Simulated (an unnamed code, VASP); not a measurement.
**Mg in VASP and in the unnamed code**

Contents of INCAR:

```
PREC     = Accurate       # precision mode
ENCUT    = 600            # plane-wave cutoff, eV
EDIFF    = 1E-7           # SCF threshold, eV
ISMEAR   = 0              # smearing method
SIGMA    = 0.1            # smearing width, eV
LREAL    = False          # projectors in reciprocal space
LASPH    = True           # aspherical terms in the spheres
NELM     = 120            # most SCF steps
ALGO     = Normal         # electronic algorithm
ISIF     = 3              # what is computed and relaxed
LWAVE    = False          # write WAVECAR
LCHARG   = False          # write CHGCAR
GGA      = PE             # functional
IBRION   = 2              # ionic algorithm
NSW      = 90             # ionic steps
EDIFFG   = -0.0325        # ionic threshold
GGA_COMPAT= False        
NELMIN   = 4
```

The input KPOINTS:

```
Automatic mesh
0
Gamma
  6 6 2
```

POSCAR

```
Mg
1.0
    3.1314733749      0.0000000000      0.0000000000
   -1.5657366874      2.7119354939      0.0000000000
    0.0000000000      0.0000000000     10.1380617857
Mg
2
Direct
    0.3333333333      0.6666666667      0.8673938125
    0.6666666667      0.3333333333      0.1326061875
```

Input for the unnamed code:

```yaml
crystal:
  lattice:
    - [3.1314733749, 0.0, 0.0]
    - [-1.5657366874, 2.7119354939, 0.0]
    - [0.0, 0.0, 10.1380617857]
  atoms:
    - { symbol: Mg, position: [0.3333333333, 0.6666666667, 0.8673938125] }
    - { symbol: Mg, position: [0.6666666667, 0.3333333333, 0.1326061875] }
basis:
  ecutwfc: 420
kpoints:
  mp_grid: { grid: [6, 6, 2] }
hamiltonian:
  xc: pbe
scf:
  occupations: { method: gaussian, width: 0.1 }
output:
  forces: true
  stress: true
  eigenvalues: true
relax:
  adjacent_minimum: "off"
  f_tol: 0.0325
  max_steps: 70
  cell: { stress_tol: 0.24 }
```

Alike in both runs: task relaxation of cell and atoms; functional PBE; k mesh 6 × 6 × 2; occupations gaussian, width 0.1 eV; no spin polarisation.

|  | VASP | unnamed code |
| --- | --- | --- |
| version | VASP 6.6.1 | unnamed code |
| potentials or method | VASP PAW PBE potentials, release 64 (Mg) | scalar-relativistic, plane waves, PAW |
| plane-wave cutoff (eV) | 600 | 420 |
| valence electrons in the cell | 4 | 20 |

VASP gave:

- gap on the k mesh at the Fermi level, each at its own relaxed structure (eV): none
- relaxed volume (Å³/atom): 43.11
- relaxed length of the cell vector where the two differ most in proportion (Å): 10.618

What did the unnamed code give for the same quantities?

gap on the k mesh at the Fermi level, each at its own relaxed structure (eV): none; relaxed volume (Å³/atom): 41.29; relaxed length of the cell vector where the two differ most in proportion (Å): 10.147.

A gap of «none» marks a metal or a gap that the smearing closes. VASP's potentials hold 4 valence electrons a cell and the unnamed code's 20, so a difference there can come from the potentials and not from the codes.

The k mesh is coarse, so the values compare programs but aren't converged.

How long it took:

|  | VASP | unnamed code |
| --- | --- | --- |
| wall time | not given | 1.9 s |
| run on | 1 core | 2 threads |
| processor | Intel Xeon 8259CL | Arm Neoverse V1 |
| launch command | `mpirun -np 1 vasp_std > vasp.out` | `dft run input.yaml --threads 2 --pin off --max-ram 5120MiB --backend cpu --events-out ev --progress --plain --runs-dir out` |

Each time is that of a single run on a host shared with other jobs, which can slow it. The unnamed code's time covers its whole relaxation, of 3 steps. The unnamed code was a development build. These times show the scale of the cost.
